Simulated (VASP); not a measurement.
A run of VASP 6.6.1 is set up as follows.

The input INCAR:

```
ALGO = Normal
DIPOL = 0.5 0.5 0.303
EDIFF = 1E-6
ENCUT = 520
GGA = PE
IDIPOL = 3
ISIF = 2
ISMEAR = -1
LASPH = T
LCHARG = F
LDIPOL = T
LREAL = F
LWAVE = F
NBANDS = 18
NELM = 100
PREC = Accurate
SIGMA = 0.02
```

KPOINTS

```
k-points
0
Gamma
  12 12 1
```

The input POSCAR:

```
PtS2
1.0
    3.3964830976      0.0000000000      0.0000000000
   -1.6982415488      2.9414406460      0.0000000000
    0.0000000000      0.0000000000     29.6849614792
Pt S
1 2
Direct
    0.0000000000      0.0000000000      0.3031838194
    0.3333333333      0.6666666667      0.3476437472
    0.6666666667      0.3333333333      0.2587238916
```

Potentials or basis: VASP PAW PBE potentials, release 64 (Pt, S).

The run is started by

```console
$ cat potpaw_PBE.64/Pt/POTCAR potpaw_PBE.64/S/POTCAR > POTCAR
$ mpirun -np 1 vasp_std > vasp.out
```

(1) Estimate the band gap on the k mesh.

(2) Estimate the largest force.

Answers

(1) 1.69 eV, indirect (least direct gap 1.99 eV).

(2) 0.144 eV/Å.

Caveat: the cell differs from its parent crystal (strain -4.0%); spin-orbit coupling is left out, which moves the levels of the heavy elements.

Run time: the PBE single point behind this (3 atoms in its input) took 2.3 min of wall time on one MPI rank of AMD EPYC 9R45 (Zen 5). The host was shared with other jobs.
